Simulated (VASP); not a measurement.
# Mg3C (Pm-3n) in VASP: notebook

Mg3C is run at these levels: PBE; tasks: single point.

All numbers are computed with VASP 6.6.1; they aren't measurements. Logs are shortened: lines on timing, memory, paths and dates and some standing lists are left out, and cuts for length are marked.

## Step 1: The cell of the first run

The structure is cubic, space group Pm-3n (No. 223). The conventional cell has a = 5.127 Å, b = 5.127 Å, c = 5.127 Å, α = 90.00°, β = 90.00°, γ = 90.00°. Mg (site symmetry -4m2) has 10 Mg at 2.56 to 3.14 Å and 4 C at 2.87 Å within 3.4 Å. C (site symmetry m-3) has 12 Mg at 2.87 Å within 3.8 Å.

## Step 2: Single point, PBE

File INCAR:

```
ALGO = Normal
EDIFF = 1E-6
ENCUT = 600
GGA = PE
GGA_COMPAT = F
ISIF = 2
ISMEAR = 0
LASPH = T
LCHARG = F
LREAL = F
LWAVE = F
NBANDS = 20
NELM = 120
PREC = Accurate
SIGMA = 0.1
```

File KPOINTS:

```
k-points
0
Gamma
  8 8 8
```

File POSCAR:

```
Mg3C
1.0
    5.1274674535      0.0000000000      0.0000000000
    0.0000000000      5.1274674535      0.0000000000
    0.0000000000      0.0000000000      5.1274674535
Mg C
6 2
Direct
    0.0000000000      0.5000000000      0.2500000000
    0.0000000000      0.5000000000      0.7500000000
    0.2500000000      0.0000000000      0.5000000000
    0.7500000000      0.0000000000      0.5000000000
    0.5000000000      0.7500000000      0.0000000000
    0.5000000000      0.2500000000      0.0000000000
    0.0000000000      0.0000000000      0.0000000000
    0.5000000000      0.5000000000      0.5000000000
```

Potentials or basis: VASP PAW PBE potentials, release 64 (Mg, C).

Run with:

```console
cat potpaw_PBE.64/Mg/POTCAR potpaw_PBE.64/C/POTCAR > POTCAR
mpirun -np 1 vasp_std > vasp.out
```

OUTCAR:

```text
EDIFF = 1E-6
   ENCUT = 600
   GGA = PE
   ISIF = 2
   ISMEAR = 0
   LASPH = T
   LREAL = F
   NELM = 120
   PREC = Accurate

 ion  position               nearest neighbor table
   1  0.000  0.500  0.250-   2 2.56   2 2.56   4 3.14   5 3.14   6 3.14   3 3.14   3 3.14   4 3.14
                             5 3.14   6 3.14
   2  0.000  0.500  0.750-   1 2.56   1 2.56   4 3.14   5 3.14   6 3.14   3 3.14   3 3.14   4 3.14
                             5 3.14   6 3.14
   3  0.250  0.000  0.500-   4 2.56   4 2.56   1 3.14   5 3.14   6 3.14   5 3.14   6 3.14   1 3.14
                             2 3.14   2 3.14
   4  0.750  0.000  0.500-   3 2.56   3 2.56   1 3.14   5 3.14   6 3.14   5 3.14   6 3.14   1 3.14
                             2 3.14   2 3.14
   5  0.500  0.750  0.000-   6 2.56   6 2.56   3 3.14   4 3.14   1 3.14   3 3.14   4 3.14   2 3.14
                             1 3.14   2 3.14
   6  0.500  0.250  0.000-   5 2.56   5 2.56   3 3.14   4 3.14   1 3.14   3 3.14   4 3.14   2 3.14
                             1 3.14   2 3.14
   7  0.000  0.000  0.000-
   8  0.500  0.500  0.500-

  LATTYP: Found a simple cubic cell.
 ALAT       =     5.1274674535

  Lattice vectors:

 A1 = (   5.1274674535,   0.0000000000,   0.0000000000)
 A2 = (   0.0000000000,   5.1274674535,   0.0000000000)
 A3 = (   0.0000000000,   0.0000000000,   5.1274674535)

Analysis of symmetry for initial positions (statically):
=====================================================================
 Subroutine PRICEL returns:
 Original cell was already a primitive cell.

 Routine SETGRP: Setting up the symmetry group for a
 simple cubic supercell.

 Subroutine GETGRP returns: Found 48 space group operations
 (whereof 24 operations were pure point group operations)
 out of a pool of 48 trial point group operations.

The static configuration has the point symmetry T_h .
 The point group associated with its full space group is O_h .

Analysis of symmetry for dynamics (positions and initial velocities):
=====================================================================
 Subroutine PRICEL returns:
 Original cell was already a primitive cell.

 Routine SETGRP: Setting up the symmetry group for a
 simple cubic supercell.

 Subroutine GETGRP returns: Found 48 space group operations
 (whereof 24 operations were pure point group operations)
 out of a pool of 48 trial point group operations.

The dynamic configuration has the point symmetry T_h .
 The point group associated with its full space group is O_h .

[... 117 lines left out ...]
   ISYM   =      2    0-nonsym 1-usesym 2-fastsym
   POTIM  = 0.5000    time-step for ionic-motion
   TEBEG  =    0.0;   TEEND  =   0.0 temperature during run
   PSTRESS=    0.0 pullay stress
   NELECT =      20.0000    total number of electrons
   NUPDOWN=      -1.0000    fix difference up-down
   EMIN   =  10.00;   EMAX   =-10.00  energy-range for DOS
   EFERMI =   0.00;   METHOD = LEGACY
   ISMEAR =     0;   SIGMA  =   0.10  broadening in eV -4-tet -1-fermi 0-gaus
   EFERMI_NEDOS =   21; number of points for ismear=-14 and -15
   IALGO  =     38    algorithm
   IMIX   =      4    mixing-type and parameters
     AMIX     =   0.40;   BMIX     =  1.00
     AMIX_MAG =   1.60;   BMIX_MAG =  1.00
  volume/ion in A,a.u.               =      16.85       113.71
  Fermi-wavevector in a.u.,A,eV,Ry     =   0.866660  1.637749 10.219322  0.751099
  Thomas-Fermi vector in A             =   1.985081
   LORBIT       =      0    0 simple, 1 ext, 2 COOP (PROOUT), +10 PAW based schemes
   GGA     = PE    functional components
   LHFCALC =     F    Hartree Fock is set to
   AEXX    =    0.0000 exact exchange contribution
   IVDW    =     0    specifies the selected vdW correction
   LEPSILON=     F    determine dielectric tensor
   LRPA    =     F    only Hartree local field effects (RPA)
 non-spin polarized calculation
 Gauss-broadening in eV      SIGMA  =   0.10
  energy-cutoff  :      600.00
  volume of cell :      134.81
 maximum number of plane-waves:      4632
 NGX is ok and might be reduce to    42

 number of electron      20.0000000 magnetization

 Free energy of the ion-electron system (eV)
  ---------------------------------------------------
  ext. energy  EPLUGINS =         0.00000000
  ---------------------------------------------------
  free energy    TOTEN  =       -19.56260479 eV

  energy without entropy =      -19.55007204  energy(sigma->0) =      -19.55633841

 E-fermi :   3.5791     XC(G=0):  -9.3330

 val. band max:        3.5326536908   @ k =   0.5000   0.3750   0.2500
 cond. band min:       3.5813333063   @ k =   0.3750   0.0000   0.0000
 fundamental gap:      0.0486796155
 Fermi energy:         3.5790694497

 k-point     1 :       0.0000    0.0000    0.0000
  band No.  band energies     occupation
      1      -6.7282      2.00000
      2      -5.4164      2.00000
      3       0.1637      2.00000
      4       0.1637      2.00000
      5       0.1637      2.00000
      6       0.1866      2.00000
[... 541 lines left out ...]
     19       9.0607      0.00000
     20       9.0644      0.00000

 [... further k-points ...]

------------------------ aborting loop because EDIFF is reached ----------------------------------------

  FORCE on cell =-STRESS in cart. coord.  units (eV):
  Direction    XX          YY          ZZ          XY          YZ          ZX
  --------------------------------------------------------------------------------------
  -------------------------------------------------------------------------------------
  Total       -0.0826978     -0.0826978     -0.0826978      0.0000000      0.0000000      0.0000000
  in kB       -0.9828693     -0.9828693     -0.9828693      0.0000000      0.0000000      0.0000000
  external PRESSURE =      -0.9828693 kB  Pullay stress =       0.0000000 kB

 VOLUME and BASIS-vectors are now :
 -----------------------------------------------------------------------------
  energy-cutoff  :      600.00
  volume of cell :      134.81
      direct lattice vectors                 reciprocal lattice vectors
     5.127467454  0.000000000  0.000000000     0.195028054  0.000000000  0.000000000
     0.000000000  5.127467454  0.000000000     0.000000000  0.195028054  0.000000000
     0.000000000  0.000000000  5.127467454     0.000000000  0.000000000  0.195028054

 POSITION                                       TOTAL-FORCE (eV/Angst)
 -----------------------------------------------------------------------------------
      0.00000      2.56373      1.28187        -0.000000     -0.000000      0.000000
      0.00000      2.56373      3.84560        -0.000000     -0.000000      0.000000
      1.28187      0.00000      2.56373        -0.000000     -0.000000     -0.000000
      3.84560      0.00000      2.56373         0.000000      0.000000     -0.000000
      2.56373      3.84560      0.00000         0.000000     -0.000000      0.000000
      2.56373      1.28187      0.00000        -0.000000     -0.000000     -0.000000
      0.00000      0.00000      0.00000         0.000000     -0.000000      0.000000
      2.56373      2.56373      2.56373         0.000000     -0.000000      0.000000
 -----------------------------------------------------------------------------------
    total drift:                                0.000000     -0.000000     -0.000000

  FREE ENERGIE OF THE ION-ELECTRON SYSTEM (eV)
  ---------------------------------------------------
  free  energy   TOTEN  =       -19.5626047892 eV

  energy  without entropy=      -19.5500720351  energy(sigma->0) =      -19.55633841
```

OSZICAR:

```text
N       E                     dE             d eps       ncg     rms          rms(c)
DAV:   1     0.342049745827E+02    0.34205E+02   -0.75033E+03  1400   0.884E+02
DAV:   2    -0.156424292347E+02   -0.49847E+02   -0.46703E+02  1776   0.113E+02
DAV:   3    -0.215018700976E+02   -0.58594E+01   -0.56901E+01  1852   0.316E+01
DAV:   4    -0.216479684785E+02   -0.14610E+00   -0.14554E+00  1720   0.549E+00
DAV:   5    -0.216497321514E+02   -0.17637E-02   -0.17634E-02  1768   0.635E-01    0.684E+00
DAV:   6    -0.199084142783E+02    0.17413E+01   -0.12622E+01  1932   0.140E+01    0.384E+00
DAV:   7    -0.196084505667E+02    0.29996E+00   -0.14307E+00  1740   0.545E+00    0.188E+00
DAV:   8    -0.196362677566E+02   -0.27817E-01   -0.10019E+00  1636   0.421E+00    0.160E+00
DAV:   9    -0.195650073924E+02    0.71260E-01   -0.15572E-01  1904   0.160E+00    0.606E-01
DAV:  10    -0.195628523831E+02    0.21550E-02   -0.42259E-02  1644   0.941E-01    0.881E-02
DAV:  11    -0.195626100352E+02    0.24235E-03   -0.19855E-03  1968   0.187E-01    0.308E-02
DAV:  12    -0.195626083253E+02    0.17099E-05   -0.21320E-04  1644   0.744E-02    0.172E-02
DAV:  13    -0.195626042195E+02    0.41057E-05   -0.29615E-05  1780   0.214E-02    0.134E-03
DAV:  14    -0.195626047892E+02   -0.56965E-06   -0.88013E-07  1024   0.572E-03
   1 F= -.19562605E+02 E0= -.19556338E+02  d E =-.125328E-01
```

stdout:

```text
POSCAR found type information on POSCAR MgC
 POSCAR found :  2 types and       8 ions
 scaLAPACK will be used
 LDA part: xc-table for (Slater+PW92), standard interpolation
 POSCAR, INCAR and KPOINTS ok, starting setup
 FFT: planning ... GRIDC
 FFT: planning ... GRID_SOFT
 FFT: planning ... GRID
 WAVECAR not read
 entering main loop
```

It took 3.6 min on 1 thread of Intel Xeon 8481C, shared host; peak memory 0.31 GiB.

What came out:

- Free energy: -19.5626 eV
- Pressure: -0.1 GPa
- Band gap on the k mesh: zero (bands 10 and 11 overlap by 3.00 eV)

Levels at points of the mesh, in eV from the Fermi level:
```
           k point  band 7  band 8  band 9  band 10  band 11  band 12  band 13  band 14
(0.00, 0.00, 0.00)   -2.23   -2.23   -1.20    -1.20    -1.20     2.74     2.74     2.74
(0.50, 0.00, 0.00)   -2.35   -2.35   -0.95    -0.95     0.49     0.49     1.76     1.76
(0.50, 0.50, 0.00)   -1.99   -1.99   -1.85    -1.60     0.19     1.74     1.78     2.08
(0.50, 0.50, 0.50)   -4.21   -4.21    1.80     1.80     1.80     1.80     1.80     1.80
```

## Step 3: Single point, PBE

File INCAR:

```
SYSTEM = Mg3C
PREC = Accurate
ENCUT = 600
EDIFF = 1E-6
ISMEAR = 0
SIGMA = 0.1
LREAL = .False.
LASPH = .True.
NELM = 120
ALGO = Normal
ISIF = 2
LWAVE = .False.
LCHARG = .True.
GGA = PE
LELF = .True.
LVHAR = .True.
NBANDS = 20
GGA_COMPAT = .False.
```

File KPOINTS:

```
Automatic mesh
0
Gamma
  6 6 6
  0 0 0
```

File POSCAR:

```
Mg3C
1.0
    5.1274674535      0.0000000000      0.0000000000
    0.0000000000      5.1274674535      0.0000000000
    0.0000000000      0.0000000000      5.1274674535
Mg C
6 2
Direct
    0.0000000000      0.5000000000      0.2500000000
    0.0000000000      0.5000000000      0.7500000000
    0.2500000000      1.0000000000      0.5000000000
    0.7500000000      1.0000000000      0.5000000000
    0.5000000000      0.7500000000      0.0000000000
    0.5000000000      0.2500000000      0.0000000000
    0.0000000000      0.0000000000      1.0000000000
    0.5000000000      0.5000000000      0.5000000000
```

Potentials or basis: VASP PAW PBE potentials, release 64 (Mg, C).

Run with:

```console
cat potpaw_PBE.64/Mg/POTCAR potpaw_PBE.64/C/POTCAR > POTCAR
mpirun -np 1 vasp_std > vasp.out
```

OUTCAR:

```text
SYSTEM = Mg3C
   PREC = Accurate
   ENCUT = 600
   EDIFF = 1E-6
   ISMEAR = 0
   LREAL = .False.
   LASPH = .True.
   NELM = 120
   ISIF = 2
   GGA = PE

 ion  position               nearest neighbor table
   1  0.000  0.500  0.250-   2 2.56   2 2.56   4 3.14   5 3.14   6 3.14   3 3.14   3 3.14   4 3.14
                             5 3.14   6 3.14
   2  0.000  0.500  0.750-   1 2.56   1 2.56   4 3.14   5 3.14   6 3.14   3 3.14   3 3.14   4 3.14
                             5 3.14   6 3.14
   3  0.250  0.000  0.500-   4 2.56   4 2.56   1 3.14   5 3.14   6 3.14   5 3.14   6 3.14   1 3.14
                             2 3.14   2 3.14
   4  0.750  0.000  0.500-   3 2.56   3 2.56   1 3.14   5 3.14   6 3.14   5 3.14   6 3.14   1 3.14
                             2 3.14   2 3.14
   5  0.500  0.750  0.000-   6 2.56   6 2.56   3 3.14   4 3.14   1 3.14   3 3.14   4 3.14   2 3.14
                             1 3.14   2 3.14
   6  0.500  0.250  0.000-   5 2.56   5 2.56   3 3.14   4 3.14   1 3.14   3 3.14   4 3.14   2 3.14
                             1 3.14   2 3.14
   7  0.000  0.000  0.000-
   8  0.500  0.500  0.500-

  LATTYP: Found a simple cubic cell.
 ALAT       =     5.1274674535

  Lattice vectors:

 A1 = (   5.1274674535,   0.0000000000,   0.0000000000)
 A2 = (   0.0000000000,   5.1274674535,   0.0000000000)
 A3 = (   0.0000000000,   0.0000000000,   5.1274674535)

Analysis of symmetry for initial positions (statically):
=====================================================================
 Subroutine PRICEL returns:
 Original cell was already a primitive cell.

 Routine SETGRP: Setting up the symmetry group for a
 simple cubic supercell.

 Subroutine GETGRP returns: Found 48 space group operations
 (whereof 24 operations were pure point group operations)
 out of a pool of 48 trial point group operations.

The static configuration has the point symmetry T_h .
 The point group associated with its full space group is O_h .

Analysis of symmetry for dynamics (positions and initial velocities):
=====================================================================
[... 144 lines left out ...]
   LHFCALC =     F    Hartree Fock is set to
   AEXX    =    0.0000 exact exchange contribution
   IVDW    =     0    specifies the selected vdW correction
   LEPSILON=     F    determine dielectric tensor
   LRPA    =     F    only Hartree local field effects (RPA)
 non-spin polarized calculation
 Gauss-broadening in eV      SIGMA  =   0.10
  energy-cutoff  :      600.00
  volume of cell :      134.81
 maximum number of plane-waves:      4632
 NGX is ok and might be reduce to    42

 number of electron      20.0000000 magnetization

 Free energy of the ion-electron system (eV)
  ---------------------------------------------------
  ext. energy  EPLUGINS =         0.00000000
  ---------------------------------------------------
  free energy    TOTEN  =       -19.61068148 eV

  energy without entropy =      -19.60700521  energy(sigma->0) =      -19.60884334

 E-fermi :   3.6087     XC(G=0):  -9.3328

 val. band max:        3.5021887755   @ k =   0.5000   0.1667   0.0000
 cond. band min:       3.7317647918   @ k =   0.3333   0.1667   0.1667
 fundamental gap:      0.2295760163
 Fermi energy:         3.6086518186

 k-point     1 :       0.0000    0.0000    0.0000
  band No.  band energies     occupation
      1      -6.7312      2.00000
      2      -5.4210      2.00000
      3       0.1620      2.00000
      4       0.1620      2.00000
      5       0.1620      2.00000
      6       0.1858      2.00000
[... 449 lines left out ...]
     19       9.9636      0.00000
     20       9.9636      0.00000

------------------------ aborting loop because EDIFF is reached ----------------------------------------

  FORCE on cell =-STRESS in cart. coord.  units (eV):
  Direction    XX          YY          ZZ          XY          YZ          ZX
  --------------------------------------------------------------------------------------
  -------------------------------------------------------------------------------------
  Total       -0.0914954     -0.0914954     -0.0914954     -0.0000000      0.0000000      0.0000000
  in kB       -1.0874296     -1.0874296     -1.0874296     -0.0000000      0.0000000      0.0000000
  external PRESSURE =      -1.0874296 kB  Pullay stress =       0.0000000 kB

 VOLUME and BASIS-vectors are now :
 -----------------------------------------------------------------------------
  energy-cutoff  :      600.00
  volume of cell :      134.81
      direct lattice vectors                 reciprocal lattice vectors
     5.127467454  0.000000000  0.000000000     0.195028054  0.000000000  0.000000000
     0.000000000  5.127467454  0.000000000     0.000000000  0.195028054  0.000000000
     0.000000000  0.000000000  5.127467454     0.000000000  0.000000000  0.195028054

 POSITION                                       TOTAL-FORCE (eV/Angst)
 -----------------------------------------------------------------------------------
      0.00000      2.56373      1.28187        -0.000000      0.000000      0.000000
      0.00000      2.56373      3.84560         0.000000     -0.000000     -0.000000
      1.28187      0.00000      2.56373        -0.000000     -0.000000     -0.000000
      3.84560      0.00000      2.56373         0.000000      0.000000      0.000000
      2.56373      3.84560      0.00000        -0.000000     -0.000000      0.000000
      2.56373      1.28187      0.00000         0.000000     -0.000000     -0.000000
      0.00000      0.00000      0.00000         0.000000     -0.000000     -0.000000
      2.56373      2.56373      2.56373         0.000000     -0.000000     -0.000000
 -----------------------------------------------------------------------------------
    total drift:                                0.000000     -0.000000     -0.000000

  FREE ENERGIE OF THE ION-ELECTRON SYSTEM (eV)
  ---------------------------------------------------
  free  energy   TOTEN  =       -19.6106814774 eV

  energy  without entropy=      -19.6070052124  energy(sigma->0) =      -19.60884334
```

It took 45 s on 1 thread of Intel Xeon 8481C, shared host; peak memory 0.28 GiB.

What came out:

```yaml
Free_energy: -19.6107 eV
Pressure: -0.1 GPa
Band_gap_on_the_k_mesh: zero (bands 10 and 11 overlap by 3.00 eV)
```

## Step 4: Single point, PBE, collinear spin

This run uses another cell than the first one, of 16.46 Å³/atom.

File INCAR:

```
SYSTEM = Mg3C
PREC = Accurate ; ENCUT = 600
EDIFF = 1E-6 ; ISMEAR = 0
SIGMA = 0.1 ; LREAL = .False.
LASPH = .True. ; NELM = 200
ALGO = Normal ; ISIF = 2
LWAVE = .False. ; LCHARG = .False.
ISPIN = 2 ; MAGMOM = 0 0 0 0 0 0 1 1
LORBIT = 11 ; GGA = PE
NBANDS = 24 ; GGA_COMPAT = .False.
```

File KPOINTS:

```
regular mesh
0
Gamma
  4 4 4
  0 0 0
```

File POSCAR:

```
Mg3C
1.0
    5.0874907218      0.0000000000      0.0000000000
    0.0000000000      5.0874907218      0.0000000000
    0.0000000000      0.0000000000      5.0874907218
Mg C
6 2
Direct
    0.0000000000      0.5000000000      0.2500000000
    0.0000000000      0.5000000000      0.7500000000
    0.2500000000      0.0000000000      0.5000000000
    0.7500000000      0.0000000000      0.5000000000
    0.5000000000      0.7500000000      0.0000000000
    0.5000000000      0.2500000000      0.0000000000
    0.0000000000      0.0000000000      0.0000000000
    0.5000000000      0.5000000000      0.5000000000
```

Run with:

```console
cat potpaw_PBE.64/Mg/POTCAR potpaw_PBE.64/C/POTCAR > POTCAR
mpirun -np 1 vasp_std > vasp.out
```

Run time: 95 s. Hardware: 1 thread of Intel Xeon (Emerald Rapids), shared host; peak memory 0.34 GiB.

It converged, with:

- Free energy: -19.4342 eV
- Pressure: 1.5 GPa
- Band gap on the k mesh: zero (filled and empty bands overlap)
- Net moment: 0.00 μB per cell
- Valence electrons inside the program's atomic spheres: Mg 0.39; C 2.08

Levels at points of the mesh, in eV from the Fermi level:
Spin up:
| k point | band 7 | band 8 | band 9 | band 10 | band 11 | band 12 | band 13 | band 14 |
| --- | --- | --- | --- | --- | --- | --- | --- | --- |
| (0.00, 0.00, 0.00) | -2.33 | -2.33 | -1.32 | -1.32 | -1.32 | 2.67 | 2.67 | 2.67 |
| (0.50, 0.00, 0.00) | -2.50 | -2.50 | -1.04 | -1.04 | 0.44 | 0.44 | 1.69 | 1.69 |
| (0.50, 0.50, 0.00) | -2.07 | -2.07 | -1.98 | -1.72 | 0.09 | 1.68 | 1.72 | 2.05 |
| (0.50, 0.50, 0.50) | -4.36 | -4.36 | 1.76 | 1.76 | 1.76 | 1.76 | 1.76 | 1.76 |
Spin down:
```
           k point  band 8  band 9  band 10  band 11  band 12  band 13
(0.00, 0.00, 0.00)   -2.33   -1.32    -1.32    -1.32     2.68     2.68
(0.50, 0.00, 0.00)   -2.50   -1.04    -1.04     0.44     0.44     1.69
(0.50, 0.50, 0.00)   -2.07   -1.98    -1.72     0.09     1.68     1.72
(0.50, 0.50, 0.50)   -4.36    1.76     1.76     1.76     1.76     1.76
```

## Step 5: Summary

```tsv
spin	cell	k mesh	gap on the mesh (eV)	pressure (GPa)
off	a = 5.127 Å, 8 atoms	8 × 8 × 8	none	-0.1
off	a = 5.127 Å, 8 atoms	6 × 6 × 6	none	-0.1
collinear	a = 5.087 Å, 8 atoms	4 × 4 × 4	none	1.5
```

Alike in all rows: task single point; level PBE; potentials or basis VASP PAW PBE potentials, release 64 (Mg, C); cutoff (eV) 600; smearing gaussian 0.1 eV.

Total energies depend on the potentials used, so only differences within one code and one set of settings carry meaning.

The gap in the log of VASP goes by the Fermi energy; the results here count the filled bands.